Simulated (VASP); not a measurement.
WC, 2 atoms in the cell. Symmetry: P-6m2, No. 187, hexagonal system. The conventional cell has a = 2.899 Å, b = 2.899 Å, c = 2.828 Å, α = 90.00°, β = 90.00°, γ = 120.00°. W (site symmetry -6m2) has 6 C at 2.19 Å and 8 W at 2.83 to 2.90 Å within 2.9 Å. C (site symmetry -6m2) has 6 W at 2.19 Å and 8 C at 2.83 to 2.90 Å within 2.9 Å. 

```yaml
Program: VASP 6.6.1
Task: single point
Functional: PBEsol
Potentials_or_basis: VASP PAW PBE potentials, release 64 (W_sv, C_h)
Cutoff: 1300 eV
k_mesh: 12 × 12 × 11
Occupations: fermi-dirac, width 0.1 eV
Spin: no spin polarisation
Dipole_correction: no
Further_INCAR_settings: ALGO = Normal; EDIFF = 1e-06; NBANDS = 16
```

Potentials or basis: VASP PAW PBE potentials, release 64 (W_sv, C_h).

Launch:

```sh
$ cat potpaw_PBE.64/W_sv/POTCAR potpaw_PBE.64/C_h/POTCAR > POTCAR
$ mpirun -np 1 vasp_std > vasp.out
```

Hardware: 1 thread of AMD EPYC 7571 (shared host).

**Question.** Estimate the wall time of this run.

**Answer.** It took 3.9 min on 1 thread of AMD EPYC 7571, on a shared host, peak memory 0.29 GiB. Counts: scf iterations 12, k points 114.
